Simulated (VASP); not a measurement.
Wanted: the native input for a VASP 6.6.1 run.

```yaml
Task: single point
Functional: r2SCAN
Potentials_or_basis: VASP PAW PBE potentials, release 64 (C_h)
Cutoff: 1430 eV
k_mesh: 9 × 9 × 6
Occupations: gaussian, width 0.02 eV
Spin: no spin polarisation
Dipole_correction: no
Further_INCAR_settings: ALGO = Normal; EDIFF = 1e-06; NBANDS = 16
```

Crystal: C.

```
C
1.0
     2.50334    0.00000    0.00000
    -1.25167    2.16796    0.00000
     0.00000    0.00000    4.12717
C
4
Direct
  0.33333 0.66667 0.99975
  0.66667 0.33333 0.49975
  0.33333 0.66667 0.37425
  0.66667 0.33333 0.87425
```

This cell differs from its parent crystal: strained cell.

The input as run:

POSCAR

```
C
1.0
    2.5033434386      0.0000000000      0.0000000000
   -1.2516717193      2.1679590123      0.0000000000
    0.0000000000      0.0000000000      4.1271665148
C
4
Direct
    0.3333333333      0.6666666667     -0.0002547465
    0.6666666667      0.3333333333      0.4997452535
    0.3333333333      0.6666666667      0.3742547465
    0.6666666667      0.3333333333      0.8742547465
```

INCAR.step1

```
PREC     = Accurate       # precision mode
ENCUT    = 1430           # plane-wave cutoff, eV
ISMEAR   = 0              # smearing method
SIGMA    = 0.02           # smearing width, eV
LREAL    = F              # projectors in reciprocal space
LASPH    = T              # aspherical terms in the spheres
NELM     = 120            # most SCF steps
NBANDS   = 16             # bands
GGA      = PE             # functional
ALGO     = Normal         # electronic algorithm
EDIFF    = 1E-5           # SCF threshold, eV
LWAVE    = T              # write WAVECAR
LCHARG   = F              # write CHGCAR
GGA_COMPAT= F
```

INCAR.step2

```
PREC     = Accurate       # precision mode
ENCUT    = 1430           # plane-wave cutoff, eV
EDIFF    = 1E-6           # SCF threshold, eV
ISMEAR   = 0              # smearing method
SIGMA    = 0.02           # smearing width, eV
LREAL    = F              # projectors in reciprocal space
LASPH    = T              # aspherical terms in the spheres
NELM     = 120            # most SCF steps
ALGO     = Normal         # electronic algorithm
ISIF     = 2              # what is computed and relaxed
LWAVE    = F              # write WAVECAR
LCHARG   = F              # write CHGCAR
METAGGA  = R2SCAN         # meta-GGA
LMIXTAU  = T            
NBANDS   = 16             # bands
ISTART   = 1            
GGA_COMPAT= F
```

KPOINTS

```
Automatic mesh
0
Gamma
  9 9 6
```

Potentials or basis: VASP PAW PBE potentials, release 64 (C_h).

Run with:

```sh
$ cat potpaw_PBE.64/C_h/POTCAR > POTCAR
$ cp INCAR.step1 INCAR
$ mpirun -np 1 vasp_std > vasp.out
$ cp INCAR.step2 INCAR
$ mpirun -np 1 vasp_std > vasp.out
```

It gave:

```yaml
Pressure: 4.1 GPa
Band_gap_on_the_k_mesh: 3.56 eV (least direct gap 5.11 eV)
```

Caveat: the cell differs from its parent crystal (strained cell); the stress differs along the axes, from -1 to 13 GPa; the PAW data sets were made with another functional, which shifts forces and pressure a little.

It took 2.4 min on 1 thread of Intel(R) Xeon(R) Platinum 8375C CPU @ 2.90GHz (Ice Lake) (shared host), peak memory 0.25 GiB.
